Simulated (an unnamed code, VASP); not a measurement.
# One calculation of BN, two programs

```
B N
1.0
     0.04308    1.84790    1.84790
     1.84790    0.04308    1.84790
     1.84790    1.84790    0.04308
B N
1 1
Direct
  0.99963 0.99963 0.99963
  0.25037 0.25037 0.25037
```

Change from the starting cell: shear_111 strain +3.6%.

Alike in both runs: task single point; functional HSE06; k mesh 8 × 8 × 8; no spin polarisation.

|  | VASP | unnamed code |
| --- | --- | --- |
| version | VASP 6.6.1 | unnamed code |
| potentials or method | VASP PAW PBE potentials, release 64 (B, N) | plane waves, PAW |
| plane-wave cutoff (eV) | 520 | 420 |
| occupations | gaussian, width 0.01 eV | fixed |
| valence electrons in the cell | 8 | 8 |

|  | VASP | unnamed code | unnamed code less VASP |
| --- | --- | --- | --- |
| gap on the k mesh at the Fermi level (eV) | 5.69 | 5.70 | +0.014 |
| pressure (GPa) | -16.1 | -16.5 | -0.39 |
| traceless stress, the component that is largest in VASP (GPa) | -9.86 | -9.77 | +0.093 |
| rms of the force components (eV/Å) | 0.023 | 0.018 | -0.0050 |

Atom by atom the forces differ by 0.005 eV/Å (rms over components). The unnamed code's warnings: stress exchange threshold loose, stress scf threshold loose.
